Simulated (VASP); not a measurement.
Wanted: the native input for a VASP 6.6.1 run.

* Task: electric field gradients
* Functional: PBE
* Potentials or basis: VASP PAW PBE potentials, release 64 (Si)
* Cutoff: 520 eV
* k mesh: 13 × 13 × 13
* Occupations: fermi-dirac, width 0.05 eV
* Spin: no spin polarisation
* Dipole correction: no
* Further INCAR settings: ALGO = Normal; EDIFF = 1e-08; NBANDS = 11

The structure of Si lies in POSCAR:

```
Si
1.0
    0.0000000000      2.6885525007      2.6885525007
    2.6885525007      0.0000000000      2.6885525007
    2.6885525007      2.6885525007      0.0000000000
Si
2
Direct
    0.0000000000      0.0000000000      0.0000000000
    0.2500000000      0.2500000000      0.2500000000
```

These files were run (other wordings do the same):

INCAR

```
SYSTEM = Si
PREC = Accurate
ENCUT = 520
EDIFF = 1E-8
ISMEAR = -1
SIGMA = 0.05
LREAL = .False.
LASPH = .True.
NELM = 100
ALGO = Normal
ISIF = 2
LWAVE = .False.
LCHARG = .False.
GGA = PE
LEFG = .True.
NBANDS = 11
```

KPOINTS

```
Automatic mesh
0
Gamma
  13 13 13
  0 0 0
```

Potentials or basis: VASP PAW PBE potentials, release 64 (Si).

Run with:

```bash
$ cat potpaw_PBE.64/Si/POTCAR > POTCAR
$ mpirun -np 1 vasp_std > vasp.out
```

Results of the run:

- Pressure: 5.0 GPa
- Band gap on the k mesh: 0.55 eV (least direct gap 2.58 eV)
- Largest electric field gradient by atom: zero within the noise of the run

Caveat: the cell stands under pressure; an odd mesh through Γ misses points on the zone boundary, where band edges can lie.

Wall time 18 s on 1 thread of Intel(R) Xeon(R) Platinum 8488C (Sapphire Rapids), with other jobs on the host, peak memory 0.16 GiB.
